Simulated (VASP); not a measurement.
# HgTe (F-43m) in VASP: single point with LDA

Aim: the single point of HgTe with LDA.

Everything below comes from runs of VASP 6.6.1. Logs are shortened: lines on timing, memory, paths and dates and some standing lists are left out, and cuts for length are marked.

## Step 1: The cell of the first run

It takes space group F-43m (No. 216, cubic). The conventional cell has a = 6.429 Å, b = 6.429 Å, c = 6.429 Å, α = 90.00°, β = 90.00°, γ = 90.00°. Within 3.7 Å of Hg (site symmetry -43m) lie 4 Te at 2.78 Å. Within 3.7 Å of Te (site symmetry -43m) lie 4 Hg at 2.78 Å.

## Step 2: Single point, LDA

INCAR reads:

```
SYSTEM = HgTe
  ALGO = Normal
  EDIFF = 1E-6
  ENCUT = 500
  GGA_COMPAT = .False.
  ISIF = 2
  ISMEAR = -1
  ISYM = 0
  LASPH = .True.
  LCHARG = .False.
  LREAL = .False.
  LWAVE = .False.
  NBANDS = 16
  NELM = 120
  PREC = Accurate
  SIGMA = 0.1
```

KPOINTS reads:

```
Automatic mesh
0
Gamma
  3 3 3
  0.5 0.5 0.5
```

POSCAR reads:

```
HgTe
1.0
    0.0000000000      3.2145000000      3.2145000000
    3.2145000000      0.0000000000      3.2145000000
    3.2145000000      3.2145000000      0.0000000000
Hg Te
1 1
Direct
    0.0000000000      0.0000000000      0.0000000000
    0.2500000000      0.2500000000      0.2500000000
```

Potentials or basis: VASP PAW LDA potentials, release 64 (Hg, Te).

Run with:

```
> cat potpaw_LDA.64/Hg/POTCAR potpaw_LDA.64/Te/POTCAR > POTCAR
> mpirun -np 1 vasp_std > vasp.out
```

OUTCAR:

```text
SYSTEM = HgTe
   EDIFF = 1E-6
   ENCUT = 500
   ISIF = 2
   ISMEAR = -1
   ISYM = 0
   LASPH = .True.
   LREAL = .False.
   NELM = 120
   PREC = Accurate

 ion  position               nearest neighbor table
   1  0.000  0.000  0.000-   2 2.78   2 2.78   2 2.78   2 2.78
   2  0.250  0.250  0.250-   1 2.78   1 2.78   1 2.78   1 2.78

IMPORTANT INFORMATION: All symmetrisations will be switched off!
NOSYMM: (Re-)initialisation of all symmetry stuff for point group C_1.

----------------------------------------------------------------------------------------

                                     Primitive cell

  volume of cell :      66.4309

  direct lattice vectors                    reciprocal lattice vectors
     0.000000000  3.214500000  3.214500000    -0.155545186  0.155545186  0.155545186
     3.214500000  0.000000000  3.214500000     0.155545186 -0.155545186  0.155545186
     3.214500000  3.214500000  0.000000000     0.155545186  0.155545186 -0.155545186

  length of vectors
     4.545989496  4.545989496  4.545989496     0.269412165  0.269412165  0.269412165

  position of ions in fractional coordinates (direct lattice)
     0.000000000  0.000000000  0.000000000
     0.250000000  0.250000000  0.250000000

  ion indices of the primitive-cell ions
   primitive index   ion index
                 1           1
                 2           2

----------------------------------------------------------------------------------------

 KPOINTS: Automatic mesh

Automatic generation of k-mesh.
 Grid dimensions read from file:
 generate k-points for:    3    3    3

 Generating k-lattice:

  Cartesian coordinates                     Fractional coordinates (reciprocal lattice)
    -0.051848395  0.051848395  0.051848395     0.333333333  0.000000000  0.000000000
     0.051848395 -0.051848395  0.051848395     0.000000000  0.333333333  0.000000000
     0.051848395  0.051848395 -0.051848395     0.000000000  0.000000000  0.333333333

  Length of vectors
     0.089804055  0.089804055  0.089804055

  Shift w.r.t. Gamma in fractional coordinates (k-lattice)
     0.500000000  0.500000000  0.500000000

 Subroutine IBZKPT returns following result:
 ===========================================

 Found     56 irreducible k-points:

 Following reciprocal coordinates:
            Coordinates               Weight
  0.166667  0.166667  0.166667      2.000000
  0.166667  0.000000  0.000000      2.000000
  0.000000  0.000000 -0.166667      2.000000
  0.000000  0.166667  0.000000      2.000000
  0.500000  0.166667  0.166667      2.000000
  0.166667  0.500000  0.166667      2.000000
[... 16 lines left out ...]
  0.000000 -0.333333 -0.166667      2.000000
 -0.333333  0.000000 -0.166667      2.000000
 [... further k-points ...]
   k-points           NKPTS =     56   k-points in BZ     NKDIM =     56   number of bands    NBANDS=     16
   number of dos      NEDOS =    301   number of ions     NIONS =      2
   total plane-waves  NPLWV =  46656
   dimension x,y,z NGX =    36 NGY =   36 NGZ =   36
   dimension x,y,z NGXF=    72 NGYF=   72 NGZF=   72
   ions per type =               1   1
   NGX,Y,Z   is equivalent  to a cutoff of  13.17, 13.17, 13.17 a.u.
   NGXF,Y,Z  is equivalent  to a cutoff of  26.33, 26.33, 26.33 a.u.
 SYSTEM =  HgTe
   PREC   = accura    normal or accurate (medium, high low for compatibility)
   ISTART =      0    job   : 0-new  1-cont  2-samecut
   ICHARG =      2    charge: 1-file 2-atom 10-const
   ISPIN  =      1    spin polarized calculation?
   LNONCOLLINEAR =      F non collinear calculations
   LSORBIT =      F    spin-orbit coupling
   LASPH  =      T    aspherical Exc in radial PAW
   ENCUT  =  500.0 eV  36.75 Ry    6.06 a.u.   8.29  8.29  8.29*2*pi/ulx,y,z
   NELM   =    120;   NELMIN=  2; NELMDL= -5     # of ELM steps
   EDIFF  = 0.1E-05   stopping-criterion for ELM
   LREAL  =      F    real-space projection
   EDIFFG = 0.1E-04   stopping-criterion for IOM
   NSW    =      0    number of steps for IOM
   IBRION =     -1    ionic relax: 0-MD 1-quasi-New 2-CG
   NFREE  =      0    steps in history (QN), initial steepest desc. (CG)
   ISIF   =      2    stress and relaxation
   ISYM   =      0    0-nonsym 1-usesym 2-fastsym
   POTIM  = 0.5000    time-step for ionic-motion
   TEBEG  =    0.0;   TEEND  =   0.0 temperature during run
   PSTRESS=    0.0 pullay stress
   NELECT =      18.0000    total number of electrons
   NUPDOWN=      -1.0000    fix difference up-down
   EMIN   =  10.00;   EMAX   =-10.00  energy-range for DOS
   EFERMI =   0.00;   METHOD = LEGACY
   ISMEAR =    -1;   SIGMA  =   0.10  broadening in eV -4-tet -1-fermi 0-gaus
   EFERMI_NEDOS =   21; number of points for ismear=-14 and -15
   IALGO  =     38    algorithm
   IMIX   =      4    mixing-type and parameters
     AMIX     =   0.40;   BMIX     =  1.00
     AMIX_MAG =   1.60;   BMIX_MAG =  1.00
  volume/ion in A,a.u.               =      33.22       224.15
  Fermi-wavevector in a.u.,A,eV,Ry     =   1.059357  2.001894 15.268958  1.122237
  Thomas-Fermi vector in A             =   2.194699
   LORBIT       =      0    0 simple, 1 ext, 2 COOP (PROOUT), +10 PAW based schemes
   GGA     = CA    functional components
   LHFCALC =     F    Hartree Fock is set to
   AEXX    =    0.0000 exact exchange contribution
   IVDW    =     0    specifies the selected vdW correction
   LEPSILON=     F    determine dielectric tensor
   LRPA    =     F    only Hartree local field effects (RPA)
 non-spin polarized calculation
  energy-cutoff  :      500.00
  volume of cell :       66.43
 maximum number of plane-waves:      1694
 NGX is ok and might be reduce to    36

 number of electron      18.0000000 magnetization

 Free energy of the ion-electron system (eV)
  ---------------------------------------------------
  ext. energy  EPLUGINS =         0.00000000
  ---------------------------------------------------
  free energy    TOTEN  =        -5.02328732 eV

  energy without entropy =       -5.02101549  energy(sigma->0) =       -5.02215140

 E-fermi :   3.2814     XC(G=0):  -9.1697

 val. band max:        2.7809764045   @ k =   0.1667   0.0000   0.0000
 cond. band min:       3.6811247169   @ k =   0.5000   0.5000   0.5000
 fundamental gap:      0.9001483124
 Fermi energy:         3.2814093432

 k-point     1 :       0.1667    0.1667    0.1667
  band No.  band energies     occupation
      1      -8.9357      2.00000
      2      -4.3545      2.00000
      3      -4.3545      2.00000
      4      -4.3388      2.00000
      5      -3.8435      2.00000
      6      -3.8435      2.00000
[... 8 lines left out ...]
     15      11.5496      0.00000
     16      11.5496      0.00000

 k-point     2 :       0.1667    0.0000    0.0000
  band No.  band energies     occupation
      1      -8.9357      2.00000
      2      -4.3545      2.00000
      3      -4.3545      2.00000
      4      -4.3388      2.00000
      5      -3.8435      2.00000
      6      -3.8435      2.00000
[... 8 lines left out ...]
     15      11.5496      0.00000
     16      11.5496      0.00000

 k-point     3 :       0.0000    0.0000   -0.1667
  band No.  band energies     occupation
      1      -8.9357      2.00000
      2      -4.3545      2.00000
      3      -4.3545      2.00000
      4      -4.3388      2.00000
      5      -3.8435      2.00000
      6      -3.8435      2.00000
[... 8 lines left out ...]
     15      11.5496      0.00000
     16      11.5496      0.00000

 k-point     4 :       0.0000    0.1667    0.0000
  band No.  band energies     occupation
      1      -8.9357      2.00000
      2      -4.3545      2.00000
      3      -4.3545      2.00000
      4      -4.3388      2.00000
      5      -3.8435      2.00000
      6      -3.8435      2.00000
[... 8 lines left out ...]
     15      11.5496      0.00000
     16      11.5496      0.00000

 k-point     5 :       0.5000    0.1667    0.1667
  band No.  band energies     occupation
      1      -8.4830      2.00000
      2      -4.2453      2.00000
      3      -4.2377      2.00000
      4      -3.8964      2.00000
      5      -3.8494      2.00000
      6      -3.7305      2.00000
[... 8 lines left out ...]
     15      11.7789      0.00000
     16      13.0735      0.00000

 k-point     6 :       0.1667    0.5000    0.1667
  band No.  band energies     occupation
      1      -8.4830      2.00000
      2      -4.2453      2.00000
      3      -4.2377      2.00000
      4      -3.8964      2.00000
      5      -3.8494      2.00000
      6      -3.7305      2.00000
[... 8 lines left out ...]
     15      11.7789      0.00000
     16      13.0735      0.00000
[... 267 lines left out ...]
 k-point    21 :      -0.1667   -0.3333   -0.3333
  band No.  band energies     occupation
      1      -8.6416      2.00000
      2      -4.3010      2.00000
      3      -4.2404      2.00000
      4      -4.1646      2.00000
      5      -3.8508      2.00000
      6      -3.8114      2.00000
[... 8 lines left out ...]
     15      12.3062      0.00000
     16      12.7287      0.00000

 k-point    22 :       0.1667    0.3333    0.0000
  band No.  band energies     occupation
      1      -8.6416      2.00000
      2      -4.3010      2.00000
      3      -4.2404      2.00000
      4      -4.1646      2.00000
      5      -3.8508      2.00000
      6      -3.8114      2.00000
[... 8 lines left out ...]
     15      12.3062      0.00000
     16      12.7287      0.00000

 k-point    23 :       0.0000   -0.3333   -0.1667
  band No.  band energies     occupation
      1      -8.6416      2.00000
      2      -4.3010      2.00000
      3      -4.2404      2.00000
      4      -4.1646      2.00000
      5      -3.8508      2.00000
      6      -3.8114      2.00000
[... 8 lines left out ...]
     15      12.3062      0.00000
     16      12.7287      0.00000

 k-point    24 :      -0.3333    0.0000   -0.1667
  band No.  band energies     occupation
      1      -8.6416      2.00000
      2      -4.3010      2.00000
      3      -4.2404      2.00000
      4      -4.1646      2.00000
      5      -3.8508      2.00000
      6      -3.8114      2.00000
[... 8 lines left out ...]
     15      12.3062      0.00000
     16      12.7287      0.00000

 [... further k-points ...]

------------------------ aborting loop because EDIFF is reached ----------------------------------------

  FORCE on cell =-STRESS in cart. coord.  units (eV):
  Direction    XX          YY          ZZ          XY          YZ          ZX
  --------------------------------------------------------------------------------------
  -------------------------------------------------------------------------------------
  Total        0.1890407      0.1890422      0.1890433     -0.0000001     -0.0000013     -0.0000003
  in kB        4.5592733      4.5593103      4.5593359     -0.0000033     -0.0000312     -0.0000064
  external PRESSURE =       4.5593065 kB  Pullay stress =       0.0000000 kB

 VOLUME and BASIS-vectors are now :
 -----------------------------------------------------------------------------
  energy-cutoff  :      500.00
  volume of cell :       66.43
      direct lattice vectors                 reciprocal lattice vectors
     0.000000000  3.214500000  3.214500000    -0.155545186  0.155545186  0.155545186
     3.214500000  0.000000000  3.214500000     0.155545186 -0.155545186  0.155545186
     3.214500000  3.214500000  0.000000000     0.155545186  0.155545186 -0.155545186

 POSITION                                       TOTAL-FORCE (eV/Angst)
 -----------------------------------------------------------------------------------
      0.00000      0.00000      0.00000         0.000000     -0.000001     -0.000000
      1.60725      1.60725      1.60725        -0.000000      0.000001      0.000000
 -----------------------------------------------------------------------------------
    total drift:                                0.000001     -0.000002     -0.000000

  FREE ENERGIE OF THE ION-ELECTRON SYSTEM (eV)
  ---------------------------------------------------
  free  energy   TOTEN  =        -5.0232873179 eV

  energy  without entropy=       -5.0210154860  energy(sigma->0) =       -5.02215140
```

Wall time 47 s (1 thread of Intel Xeon 8481C, shared host); peak memory 0.2 GiB.

Results:

```
Free energy            : -5.0233 eV
Pressure               : 0.5 GPa
Band gap on the k mesh : 0.90 eV (least direct gap 1.04 eV)
```

Caveat: the k points lie up to 0.56 Å⁻¹ apart; spin-orbit coupling is left out, which moves the levels of the heavy elements; a shifted mesh leaves out Γ, where band edges can lie. A k mesh can miss the band edges.
